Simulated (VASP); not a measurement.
# Si (P2_1/m) in VASP: single point with LDA

Aim: the single point of Si with LDA.

Everything below comes from runs of VASP 6.6.1. Logs are shortened: lines on timing, memory, paths and dates and some standing lists are left out, and cuts for length are marked.

### Step 1. The cell of the first run

It takes space group P2_1/m (No. 11, monoclinic). Conventional cell: a = 4.107 Å, b = 12.570 Å, c = 5.692 Å, α = 90.00°, β = 98.72°, γ = 90.00°. Within 3.2 Å of Si (site symmetry 1) lie 4 Si at 2.45 to 2.51 Å. Within 3.0 Å of Si (site symmetry 1) lie 4 Si at 2.29 to 2.69 Å. Within 3.0 Å of Si (site symmetry 1) lie 4 Si at 2.29 to 2.69 Å.

### Step 2. Single point, LDA

Input file INCAR:

```
PREC = Accurate ; ENCUT = 520
EDIFF = 1E-7 ; ISMEAR = 0
SIGMA = 0.03 ; LREAL = F
LASPH = T ; NELM = 60
ALGO = Fast ; ISIF = 2
LWAVE = F ; LCHARG = F
NBANDS = 36
```

Input file KPOINTS:

```
regular mesh
0
Gamma
  10 10 4
```

Input file POSCAR:

```
Si
1.0
    2.6407087935     -5.9333510077      0.0000000000
    1.4435751591      5.5059259429      0.0000000000
    0.0000000000      0.0000000000     12.5702440454
Si
12
Direct
    0.7570666288      0.2429333712      0.9449750226
    0.2429333712      0.7570666288      0.0550249774
    0.7570666288      0.2429333712      0.5550249774
    0.2429333712      0.7570666288      0.4449750226
    0.4287015211      0.5712984789      0.1572276936
    0.5712984789      0.4287015211      0.8427723064
    0.4287015211      0.5712984789      0.3427723064
    0.5712984789      0.4287015211      0.6572276936
    0.9711041075      0.0288958925      0.9092746508
    0.0288958925      0.9711041075      0.0907253492
    0.9711041075      0.0288958925      0.5907253492
    0.0288958925      0.9711041075      0.4092746508
```

Potentials or basis: VASP PAW LDA potentials, release 64 (Si).

Started as:

```bash
$ cat potpaw_LDA.64/Si/POTCAR > POTCAR
$ mpirun -np 1 vasp_std > vasp.out
```

OUTCAR:

```text
PREC = Accurate
   ENCUT = 520
   EDIFF = 1E-7
   ISMEAR = 0
   LREAL = F
   LASPH = T
   NELM = 60
   ISIF = 2

 ion  position               nearest neighbor table
   1  0.757  0.243  0.945-   2 2.45   6 2.49   9 2.50   2 2.51
   2  0.243  0.757  0.055-   1 2.45   5 2.49  10 2.50   1 2.51
   3  0.757  0.243  0.555-   4 2.45   8 2.49  11 2.50   4 2.51
   4  0.243  0.757  0.445-   3 2.45   7 2.49  12 2.50   3 2.51
   5  0.429  0.571  0.157-  10 2.29   7 2.33   2 2.49  10 2.69
   6  0.571  0.429  0.843-   9 2.29   8 2.33   1 2.49   9 2.69
   7  0.429  0.571  0.343-  12 2.29   5 2.33   4 2.49  12 2.69
   8  0.571  0.429  0.657-  11 2.29   6 2.33   3 2.49  11 2.69
   9  0.971  0.029  0.909-   6 2.29  10 2.38   1 2.50   6 2.69
  10  0.029  0.971  0.091-   5 2.29   9 2.38   2 2.50   5 2.69
  11  0.971  0.029  0.591-   8 2.29  12 2.38   3 2.50   8 2.69
  12  0.029  0.971  0.409-   7 2.29  11 2.38   4 2.50   7 2.69

  Warning from LATTYP: Monoclinic adjustment (A1->A3, A2->A1, A3->A2)!
  Warning from LATTYP: Got some problem with cell dimensions!
  Tried to take original basis but could not verify dimensions!
  LATTYP: Found a simple monoclinic cell.
 ALAT       =     4.1065883153
 B/A-ratio  =     3.0609944509
 C/A-ratio  =     1.3860710900
 COS(beta)  =    -0.1515564038

  Lattice vectors:

 A1 = (   4.0842839526,  -0.4274250648,   0.0000000000)
 A2 = (   0.0000000000,   0.0000000000,  12.5702440454)
 A3 = (  -1.4435751591,  -5.5059259429,   0.0000000000)

Analysis of symmetry for initial positions (statically):
=====================================================================
 Subroutine PRICEL returns:
 Original cell was already a primitive cell.

 Routine SETGRP: Setting up the symmetry group for a
 simple monoclinic supercell.

 Subroutine GETGRP returns: Found  4 space group operations
 (whereof  2 operations were pure point group operations)
 out of a pool of  4 trial point group operations.

The static configuration has the point symmetry S_2 .
 The point group associated with its full space group is C_2h.

Analysis of symmetry for dynamics (positions and initial velocities):
=====================================================================
 Subroutine PRICEL returns:
 Original cell was already a primitive cell.

 Routine SETGRP: Setting up the symmetry group for a
 simple monoclinic supercell.

 Subroutine GETGRP returns: Found  4 space group operations
 (whereof  2 operations were pure point group operations)
 out of a pool of  4 trial point group operations.

The dynamic configuration has the point symmetry S_2 .
 The point group associated with its full space group is C_2h.

 Subroutine INISYM returns: Found  4 space group operations
 (whereof  2 operations are pure point group operations),
 and found     1 'primitive' translations

----------------------------------------------------------------------------------------

                                     Primitive cell

  volume of cell :     290.4328

  direct lattice vectors                    reciprocal lattice vectors
     2.640708793 -5.933351008  0.000000000     0.238302408 -0.062479488  0.000000000
     1.443575159  5.505925943  0.000000000     0.256801825  0.114292722  0.000000000
     0.000000000  0.000000000 12.570244045     0.000000000  0.000000000  0.079552950

  length of vectors
     6.494458955  5.692023342 12.570244045     0.246356904  0.281087182  0.079552950

  position of ions in fractional coordinates (direct lattice)
     0.757066629  0.242933371  0.944975023
     0.242933371  0.757066629  0.055024977
     0.757066629  0.242933371  0.555024977
     0.242933371  0.757066629  0.444975023
     0.428701521  0.571298479  0.157227694
     0.571298479  0.428701521  0.842772306
     0.428701521  0.571298479  0.342772306
     0.571298479  0.428701521  0.657227694
     0.971104107  0.028895893  0.909274651
     0.028895893  0.971104107  0.090725349
     0.971104107  0.028895893  0.590725349
     0.028895893  0.971104107  0.409274651

  ion indices of the primitive-cell ions
   primitive index   ion index
                 1           1
                 2           2
                 3           3
                 4           4
                 5           5
                 6           6
                 7           7
                 8           8
                 9           9
                10          10
                11          11
                12          12

----------------------------------------------------------------------------------------

 KPOINTS: regular mesh

Automatic generation of k-mesh.
 Grid dimensions read from file:
 generate k-points for:   10   10    4

 Generating k-lattice:

  Cartesian coordinates                     Fractional coordinates (reciprocal lattice)
     0.023830241 -0.006247949  0.000000000     0.100000000  0.000000000  0.000000000
     0.025680183  0.011429272  0.000000000     0.000000000  0.100000000  0.000000000
     0.000000000  0.000000000  0.019888238     0.000000000  0.000000000  0.250000000

  Length of vectors
     0.024635690  0.028108718  0.019888238

  Shift w.r.t. Gamma in fractional coordinates (k-lattice)
     0.000000000  0.000000000  0.000000000

 Subroutine IBZKPT returns following result:
 ===========================================

 Found    156 irreducible k-points:

 Following reciprocal coordinates:
            Coordinates               Weight
  0.000000  0.000000  0.000000      1.000000
  0.100000  0.000000  0.000000      2.000000
  0.200000  0.000000  0.000000      2.000000
  0.300000 -0.000000  0.000000      2.000000
  0.400000 -0.000000  0.000000      2.000000
  0.500000  0.000000  0.000000      1.000000
[... 16 lines left out ...]
 -0.400000  0.200000  0.000000      2.000000
 -0.300000  0.200000  0.000000      2.000000
 [... further k-points ...]
   k-points           NKPTS =    156   k-points in BZ     NKDIM =    156   number of bands    NBANDS=     36
   number of dos      NEDOS =    301   number of ions     NIONS =     12
   total plane-waves  NPLWV = 193536
   dimension x,y,z NGX =    48 NGY =   42 NGZ =   96
   dimension x,y,z NGXF=    96 NGYF=   84 NGZF=  192
   ions per type =              12
   NGX,Y,Z   is equivalent  to a cutoff of  12.29, 12.27, 12.70 a.u.
   NGXF,Y,Z  is equivalent  to a cutoff of  24.57, 24.53, 25.39 a.u.
 SYSTEM =  unknown system
   PREC   = accura    normal or accurate (medium, high low for compatibility)
   ISTART =      0    job   : 0-new  1-cont  2-samecut
   ICHARG =      2    charge: 1-file 2-atom 10-const
   ISPIN  =      1    spin polarized calculation?
   LNONCOLLINEAR =      F non collinear calculations
   LSORBIT =      F    spin-orbit coupling
   LASPH  =      T    aspherical Exc in radial PAW
   ENCUT  =  520.0 eV  38.22 Ry    6.18 a.u.  12.08 10.58 23.37*2*pi/ulx,y,z
   NELM   =     60;   NELMIN=  2; NELMDL= -5     # of ELM steps
   EDIFF  = 0.1E-06   stopping-criterion for ELM
   LREAL  =      F    real-space projection
   EDIFFG = 0.1E-05   stopping-criterion for IOM
   NSW    =      0    number of steps for IOM
   IBRION =     -1    ionic relax: 0-MD 1-quasi-New 2-CG
   NFREE  =      0    steps in history (QN), initial steepest desc. (CG)
   ISIF   =      2    stress and relaxation
   ISYM   =      2    0-nonsym 1-usesym 2-fastsym
   POTIM  = 0.5000    time-step for ionic-motion
   TEBEG  =    0.0;   TEEND  =   0.0 temperature during run
   PSTRESS=    0.0 pullay stress
   NELECT =      48.0000    total number of electrons
   NUPDOWN=      -1.0000    fix difference up-down
   EMIN   =  10.00;   EMAX   =-10.00  energy-range for DOS
   EFERMI =   0.00;   METHOD = LEGACY
   ISMEAR =     0;   SIGMA  =   0.03  broadening in eV -4-tet -1-fermi 0-gaus
   EFERMI_NEDOS =   21; number of points for ismear=-14 and -15
   IALGO  =     68    algorithm
   IMIX   =      4    mixing-type and parameters
     AMIX     =   0.40;   BMIX     =  1.00
     AMIX_MAG =   1.60;   BMIX_MAG =  1.00
  volume/ion in A,a.u.               =      24.20       163.33
  Fermi-wavevector in a.u.,A,eV,Ry     =   0.898407  1.697744 10.981752  0.807136
  Thomas-Fermi vector in A             =   2.021113
   LORBIT       =      0    0 simple, 1 ext, 2 COOP (PROOUT), +10 PAW based schemes
   GGA     = CA    functional components
   LHFCALC =     F    Hartree Fock is set to
   AEXX    =    0.0000 exact exchange contribution
   IVDW    =     0    specifies the selected vdW correction
   LEPSILON=     F    determine dielectric tensor
   LRPA    =     F    only Hartree local field effects (RPA)
 non-spin polarized calculation
 RMM-DIIS sequential band-by-band and
 Gauss-broadening in eV      SIGMA  =   0.03
  energy-cutoff  :      520.00
  volume of cell :      290.43
 maximum number of plane-waves:      7853
   NGX = 25   NGY = 21   NGZ = 47

 number of electron      48.0000001 magnetization

 Free energy of the ion-electron system (eV)
  ---------------------------------------------------
  ext. energy  EPLUGINS =         0.00000000
  ---------------------------------------------------
  free energy    TOTEN  =       -66.78393089 eV

  energy without entropy =      -66.78368939  energy(sigma->0) =      -66.78381014

 E-fermi :   4.0542     XC(G=0):  -8.7774

 val. band max:        4.0474877256   @ k =   0.0000   0.0000   0.0000
 cond. band min:       4.0550591397   @ k =   0.5000   0.5000   0.2500
 fundamental gap:      0.0075714141
 Fermi energy:         4.0542439526

 k-point     1 :       0.0000    0.0000    0.0000
  band No.  band energies     occupation
      1      -7.3186      2.00000
      2      -6.9302      2.00000
      3      -5.9197      2.00000
      4      -4.4389      2.00000
      5      -4.2525      2.00000
      6      -3.5997      2.00000
[... 28 lines left out ...]
     35       7.7730      0.00000
     36       7.9990      0.00000
[... 866 lines left out ...]
      6      -4.1683      2.00000
[... 28 lines left out ...]
     35       7.1008      0.00000
     36       7.1435      0.00000

 [... further k-points ...]

------------------------ aborting loop because EDIFF is reached ----------------------------------------

  FORCE on cell =-STRESS in cart. coord.  units (eV):
  Direction    XX          YY          ZZ          XY          YZ          ZX
  --------------------------------------------------------------------------------------
  -------------------------------------------------------------------------------------
  Total      -17.1567793    -20.6937151     -3.8571220     18.7190590      0.0000000      0.0000000
  in kB      -94.6456596   -114.1572253    -21.2778781    103.2640016      0.0000000      0.0000000
  external PRESSURE =     -76.6935877 kB  Pullay stress =       0.0000000 kB

 VOLUME and BASIS-vectors are now :
 -----------------------------------------------------------------------------
  energy-cutoff  :      520.00
  volume of cell :      290.43
      direct lattice vectors                 reciprocal lattice vectors
     2.640708793 -5.933351008  0.000000000     0.238302408 -0.062479488  0.000000000
     1.443575159  5.505925943  0.000000000     0.256801825  0.114292722  0.000000000
     0.000000000  0.000000000 12.570244045     0.000000000  0.000000000  0.079552950

 POSITION                                       TOTAL-FORCE (eV/Angst)
 -----------------------------------------------------------------------------------
      2.34989     -3.15437     11.87857        -0.106466     -0.149785      0.001361
      1.73440      2.72694      0.69168         0.106466      0.149785     -0.001361
      2.34989     -3.15437      6.97680        -0.106466     -0.149785     -0.001361
      1.73440      2.72694      5.59344         0.106466      0.149785      0.001361
      1.95679      0.60189      1.97639         0.806130      0.345445     -0.393807
      2.12750     -1.02932     10.59385        -0.806130     -0.345445      0.393807
      1.95679      0.60189      4.30873         0.806130      0.345445      0.393807
      2.12750     -1.02932      8.26151        -0.806130     -0.345445     -0.393807
      2.60612     -5.60280     11.42980         0.742200      0.231822      0.142355
      1.47817      5.17538      1.14044        -0.742200     -0.231822     -0.142355
      2.60612     -5.60280      7.42556         0.742200      0.231822     -0.142355
      1.47817      5.17538      5.14468        -0.742200     -0.231822      0.142355
 -----------------------------------------------------------------------------------
    total drift:                               -0.000000     -0.000000      0.000000

  FREE ENERGIE OF THE ION-ELECTRON SYSTEM (eV)
  ---------------------------------------------------
  free  energy   TOTEN  =       -66.7839308877 eV

  energy  without entropy=      -66.7836893933  energy(sigma->0) =      -66.78381014
```

Wall time 68 min (1 thread of Oxide Virtual Turin-like, shared host); peak memory 1 GiB.

Results:

| Property | Result |
| --- | --- |
| Free energy | -66.7839 eV |
| Pressure | -7.7 GPa |
| Largest force | 0.961 eV/Å |
| Band gap on the k mesh | zero (bands 24 and 25 overlap by 0.09 eV) |

Forces on the atoms (eV/Å):
```
Si  -0.106 -0.150  0.001
Si   0.106  0.150 -0.001
Si  -0.106 -0.150 -0.001
Si   0.106  0.150  0.001
Si   0.806  0.345 -0.394
Si  -0.806 -0.345  0.394
Si   0.806  0.345  0.394
Si  -0.806 -0.345 -0.394
Si   0.742  0.232  0.142
Si  -0.742 -0.232 -0.142
Si   0.742  0.232 -0.142
Si  -0.742 -0.232  0.142
```

Stress tensor (GPa, compression positive):
```
 -9.46  10.33   0.00
 10.33 -11.42   0.00
  0.00   0.00  -2.13
```

Levels at points of the mesh, in eV from the Fermi level:
```
           k point  band 21  band 22  band 23  band 24  band 25  band 26  band 27  band 28
(0.00, 0.00, 0.00)    -1.15    -0.37    -0.37    -0.01     0.26     0.90     0.91     1.15
(0.50, 0.00, 0.00)    -1.90    -1.74    -1.63    -1.32     0.38     0.59     0.76     0.98
(0.00, 0.50, 0.00)    -1.30    -1.29    -1.21    -0.52     0.83     1.34     1.50     1.97
(0.50, 0.50, 0.00)    -1.06    -0.51    -0.45     0.05     0.07     0.59     0.70     0.90
(0.00, 0.00, 0.50)    -0.77    -0.77    -0.63    -0.63     0.65     0.65     1.39     1.39
(0.50, 0.00, 0.50)    -2.08    -2.08    -1.41    -1.41     0.61     0.61     0.97     0.97
(0.00, 0.50, 0.50)    -1.20    -1.20    -0.95    -0.95     1.20     1.20     1.47     1.47
(0.50, 0.50, 0.50)    -0.75    -0.75    -0.20    -0.20     0.29     0.29     0.62     0.62
```

Caveat: the stress differs along the axes, from -11 to -2 GPa; semilocal functionals underestimate gaps, and a narrow one can read as zero.
